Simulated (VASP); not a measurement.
Ba2AsP3:

```
Ba As P
1.0
     4.49259    0.02880   -0.01370
     0.02791    4.45128   -0.02905
    -0.03228   -0.04912    7.53089
Ba As P
2 1 3
Cartesian
  0.0773 0.0805 -0.1492
  2.2161 -0.0160 3.9233
  4.3722 2.2708 4.5149
  2.2360 2.2165 1.5721
  2.2995 2.1913 6.7726
  -0.0085 2.1628 2.2920
```

```yaml
Program: VASP 6.6.1
Task: relaxation of cell and atoms
Functional: PBEsol
Potentials_or_basis: VASP PAW PBE potentials, release 64 (Ba_sv, As, P)
Cutoff: 500 eV
k_mesh: 4 × 4 × 2
Occupations: fermi-dirac, width 0.05 eV
Spin: no spin polarisation
```

At the start: pressure 1.8 GPa; volume 25.10 Å³/atom.

Problem. How do energy, volume and symmetry change on relaxing?

Solution. Over 26 steps the energy falls by 53.8 meV/atom and the volume is 26.05 Å³/atom (+3.8 %); space group P1 (No. 1, to 0.1 Å) before, Pmm2 (No. 25, to 0.1 Å).

The path:
```tsv
step	energy change (eV)	largest force (eV/Å)	pressure (GPa)	volume (Å³)
1	0.0000	1.3274	1.77	150.59
2	-0.2415	0.6234	-0.57	156.66
3	-0.2524	0.3664	-0.99	158.29
4	-0.2789	0.3901	0.40	155.35
5	-0.2792	0.3298	0.28	155.60
6	-0.3046	0.2089	0.36	154.96
7	-0.3074	0.1640	0.42	154.64
8	-0.3147	0.0985	-0.05	156.19
9	-0.3153	0.1099	-0.23	156.81
10	-0.3170	0.1223	0.09	156.32
11	-0.3171	0.0950	0.03	156.41
12	-0.3191	0.0822	0.05	156.25
13	-0.3197	0.0735	0.07	156.10
14	-0.3205	0.0504	-0.04	156.40
15	-0.3206	0.0619	-0.08	156.51
16	-0.3211	0.0582	0.05	156.31
17	-0.3211	0.0519	0.04	156.34
18	-0.3217	0.0351	0.02	156.34
19	-0.3221	0.0472	-0.01	156.34
20	-0.3224	0.0249	-0.02	156.28
21	-0.3224	0.0287	-0.02	156.28
22	-0.3225	0.0302	0.06	156.14
23	-0.3225	0.0220	0.04	156.17
24	-0.3226	0.0116	0.00	156.28
25	-0.3226	0.0115	-0.01	156.33
26	-0.3226	0.0078	-0.01	156.30
```

Final structure:
```yaml
crystal:
  lattice:
    - [4.65372, 0.00042, 0.00390]
    - [-0.00046, 4.44825, 0.00021]
    - [-0.00276, -0.00155, 7.55059]
  atoms:
    - { symbol: Ba, position: [0.99944, 0.00214, 0.99288] }
    - { symbol: Ba, position: [0.49880, 0.00192, 0.51056] }
    - { symbol: As, position: [0.99864, 0.50208, 0.60766] }
    - { symbol: P, position: [0.50034, 0.50205, 0.19584] }
    - { symbol: P, position: [0.49952, 0.50228, 0.91280] }
    - { symbol: P, position: [0.00026, 0.50200, 0.30565] }
```

Caveat: the k points lie up to 0.42 Å⁻¹ apart in the final cell, too coarse for converged energies and pressures of a metal; the PAW data sets were made with another functional, which shifts forces and pressure a little.

Run time: the PBEsol cell relaxation behind this (6 atoms in its input) needed 28 min (wall time) on one MPI rank of Intel Xeon 8259CL. The command was `mpirun -np 1 vasp_std > vasp.out`. The host was shared with other jobs.
